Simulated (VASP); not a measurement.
Runs of VASP 6.6.1 on Au. The structure is that of space group P6_3/mmc (No. 194), or close to it. The cells are those of the table. This isn't the form of Au at room conditions, which is fcc.

```tsv
task	cell	cutoff (eV)	gap on the mesh (eV)	pressure (GPa)
single point	a = 2.900, b = 2.900, c = 4.978 Å, angles 90.0, 90.0, 120.0°, 2 atoms	500	none	(a)
single point	a = 2.900, b = 2.900, c = 4.929 Å, angles 90.0, 90.0, 120.0°, 2 atoms	500	none	0.5
electric field gradients	a = 2.900, b = 2.900, c = 4.734 Å, angles 90.0, 90.0, 120.0°, 2 atoms	400	none	6.6
single point	a = 2.900, b = 2.900, c = 5.026 Å, angles 90.0, 90.0, 120.0°, 2 atoms	500	none	-1.9
single point	a = 2.900, b = 2.900, c = 4.831 Å, angles 90.0, 90.0, 120.0°, 2 atoms	500	none	3.2
electric field gradients	a = 2.900, b = 2.900, c = 4.782 Å, angles 90.0, 90.0, 120.0°, 2 atoms	400	none	4.9
electric field gradients	a = 2.900, b = 2.900, c = 4.929 Å, angles 90.0, 90.0, 120.0°, 2 atoms	400	none	0.5
single point	a = 2.900, b = 2.900, c = 4.782 Å, angles 90.0, 90.0, 120.0°, 2 atoms	500	none	4.8
single point	a = 2.900, b = 2.900, c = 4.734 Å, angles 90.0, 90.0, 120.0°, 2 atoms	500	none	6.6
electric field gradients	a = 2.900, b = 2.900, c = 4.831 Å, angles 90.0, 90.0, 120.0°, 2 atoms	400	none	3.2
```

Alike in all rows: level PBE; potentials or basis VASP PAW PBE potentials, release 64 (Au); no spin polarisation; k mesh 14 × 14 × 8; smearing fermi-dirac 0.03 eV.

Problem. Fill in the values left out.

Solution. (a) -0.8.

Caveats: spin-orbit coupling is left out, which moves the levels of the heavy elements; the cell stands under pressure (at least some runs).

A k mesh can miss the band edges, and the runs leave out spin-orbit coupling on Au.

A gap of «none» marks levels without a gap at the run's occupations.

Run times: 10 timed runs behind this (inputs of 2 atoms) needed 25 to 41 s of wall time each (median 38 s), on one MPI rank of Intel Xeon 8259CL. Launch command: `mpirun -np 1 vasp_std > vasp.out`. The hosts were shared with other jobs, which can slow a run.
